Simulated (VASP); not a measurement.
Here is a VASP 6.6.1 calculation.

INCAR

```
ALGO = Fast
EDIFF = 1E-6
ENCUT = 520
GGA = PE
ISIF = 2
ISMEAR = 0
LASPH = True
LCHARG = False
LREAL = False
LWAVE = False
NBANDS = 19
NELM = 80
PREC = Accurate
SIGMA = 0.15
```

The input KPOINTS:

```
k-points
0
Gamma
  24 24 10
```

File POSCAR:

```
Zn
1.0
    2.5049101700      0.0000000000      0.0000000000
   -1.2524550850      2.1693158414      0.0000000000
    0.0000000000      0.0000000000      4.9467000000
Zn
2
Direct
    0.3333333333      0.6666666667      0.2500000000
    0.6666666667      0.3333333333      0.7500000000
```

Potentials or basis: VASP PAW PBE potentials, release 64 (Zn).

The run is started by

```console
$ cat potpaw_PBE.64/Zn/POTCAR > POTCAR
$ mpirun -np 1 vasp_std > vasp.out
```

(1) Estimate the band gap on the k mesh.

(2) Predict the pressure.

Results:

(1) zero (bands 12 and 13 overlap by 5.42 eV).

(2) 15.3 GPa.

Caveat: the cell differs from its parent crystal (strain -0.0600 x Voigt [1, 1, 0, 0, 0, 0]); the stress differs along the axes, from 8 to 19 GPa.

Time and hardware: the PBE single point behind this (2 atoms in its input) took 4.5 min on one MPI rank of Intel Xeon 8259CL. The host was shared, so the time is rough.
